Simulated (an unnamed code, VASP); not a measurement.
# Two plane-wave programs on GaN2

INCAR

```
PREC     = Accurate       # precision mode
ENCUT    = 600            # plane-wave cutoff, eV
EDIFF    = 1E-6           # SCF threshold, eV
ISMEAR   = 0              # smearing method
SIGMA    = 0.1            # smearing width, eV
LREAL    = False          # projectors in reciprocal space
LASPH    = True           # aspherical terms in the spheres
NELM     = 100            # most SCF steps
ALGO     = Normal         # electronic algorithm
ISIF     = 3              # what is computed and relaxed
LWAVE    = False          # write WAVECAR
LCHARG   = False          # write CHGCAR
GGA      = PE             # functional
IBRION   = 2              # ionic algorithm
NSW      = 80             # ionic steps
EDIFFG   = -0.01          # ionic threshold
```

File KPOINTS:

```
regular mesh
0
Gamma
  15 15 14
```

Contents of POSCAR:

```
GaN2
1.0
    3.4064626650      0.0000000000      0.0000000000
   -1.7032313325      2.9500832050      0.0000000000
    0.0000000000      0.0000000000      3.0820522240
Ga N
1 2
Direct
    0.0000000000      0.0000000000      0.0000000000
    0.6666666667      0.3333333333      0.5000000000
    0.3333333333      0.6666666667      0.5000000000
```

Input for the unnamed code:

```yaml
crystal:
  lattice:
    - [3.406462665, 0.0, 0.0]
    - [-1.7032313325, 2.950083205, 0.0]
    - [0.0, 0.0, 3.082052224]
  atoms:
    - { symbol: Ga, position: [0.0, 0.0, 0.0] }
    - { symbol: "N", position: [0.6666666667, 0.3333333333, 0.5] }
    - { symbol: "N", position: [0.3333333333, 0.6666666667, 0.5] }
basis:
  ecutwfc: 420
kpoints:
  mp_grid: { grid: [15, 15, 14] }
hamiltonian:
  xc: pbe
scf:
  occupations: { method: gaussian, width: 0.1 }
output:
  forces: true
  stress: true
  eigenvalues: true
relax:
  adjacent_minimum: "off"
  f_tol: 0.01
  max_steps: 60
  cell: { stress_tol: 0.1 }
```

Alike in both runs: task relaxation of cell and atoms; functional PBE; k mesh 15 × 15 × 14; occupations gaussian, width 0.1 eV; no spin polarisation.

|  | VASP | unnamed code |
| --- | --- | --- |
| version | VASP 6.6.1 | unnamed code |
| potentials or method | VASP PAW PBE potentials, release 64 (Ga_d, N), cutoff 600 eV | scalar-relativistic, plane waves, PAW |
| valence electrons in the cell | 23 | 23 |

VASP gave:

* gap on the k mesh at the Fermi level, each at its own relaxed structure (eV): none
* relaxed volume (Å³/atom): 10.29
* relaxed length of the cell vector where the two differ most in proportion (Å): 3.079

Question: Which values does the unnamed code return?

Answer: gap on the k mesh at the Fermi level, each at its own relaxed structure (eV): none; relaxed volume (Å³/atom): 10.28; relaxed length of the cell vector where the two differ most in proportion (Å): 3.076.

A gap of «none» marks a metal or a gap that the smearing closes.
